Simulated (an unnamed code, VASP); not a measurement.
**One calculation of Cu, two programs**

INCAR

```
ALGO = Normal
EDIFF = 1E-7
EDIFFG = -0.005
ENCUT = 600
GGA = PS
IBRION = 2
ISIF = 3
ISMEAR = 1
LASPH = T
LCHARG = F
LREAL = F
LWAVE = F
NELM = 100
NSW = 80
PREC = Accurate
SIGMA = 0.1
```

KPOINTS

```
k-points
0
Gamma
  20 20 20
```

Contents of POSCAR:

```
Cu
1.0
    0.0000000000      1.8100000000      1.8100000000
    1.8100000000      0.0000000000      1.8100000000
    1.8100000000      1.8100000000      0.0000000000
Cu
1
Direct
    0.0000000000      0.0000000000      0.0000000000
```

Input for the unnamed code:

```yaml
crystal:
  lattice:
    - [0.0, 1.81, 1.81]
    - [1.81, 0.0, 1.81]
    - [1.81, 1.81, 0.0]
  atoms:
    - { symbol: Cu, position: [0.0, 0.0, 0.0] }
scf:
  occupations: { method: methfessel_paxton, width: 0.1 }
output:
  forces: true
  stress: true
  eigenvalues: true
hamiltonian:
  xc: pbesol
kpoints:
  mp_grid: { grid: [20, 20, 20] }
relax:
  f_tol: 0.005
  adjacent_minimum: "off"
  cell: { stress_tol: 0.02 }
```

Alike in both runs: task relaxation of cell and atoms; functional PBEsol; k mesh 20 × 20 × 20; occupations methfessel-paxton of order 1, width 0.1 eV; no spin polarisation.

|  | VASP | unnamed code |
| --- | --- | --- |
| version | VASP 6.6.1 | unnamed code |
| potentials or method | VASP PAW PBE potentials, release 64 (Cu) | scalar-relativistic, plane waves, PAW |
| plane-wave cutoff (eV) | 600 | 420 |
| valence electrons in the cell | 11 | 19 |

```tsv
	VASP	unnamed code	unnamed code less VASP
gap on the k mesh at the Fermi level, each at its own relaxed structure (eV)	none	none	-
relaxed volume (Å³/atom)	11.36	11.31	-0.050
relaxed length of the cell vector where the two differ most in proportion (Å)	2.524	2.520	-0.0037
```

VASP's potentials were made for PBE, not for PBEsol. A gap of «none» marks a metal or a gap that the smearing closes. VASP's potentials hold 11 valence electrons a cell and the unnamed code's 19, so a difference there can come from the potentials and not from the codes.

Time and hardware:

|  | unnamed code | VASP |
| --- | --- | --- |
| wall time | 3.3 s | not given |
| run on | 8 threads | 1 core |
| processor | Intel Xeon 6975P-C (Granite Rapids) | Intel Xeon 6975P-C (Granite Rapids) |
| launch command | `dft run input.yaml --threads 8 --pin off --max-ram 24576MiB --backend cpu --events-out ev --progress --plain --runs-dir out` | `mpirun -np 1 vasp_std > vasp.out` |

Each time is that of a single run on a shared host, so it is rough. The unnamed code's time covers its whole relaxation, of 7 steps. The unnamed code was a development build.
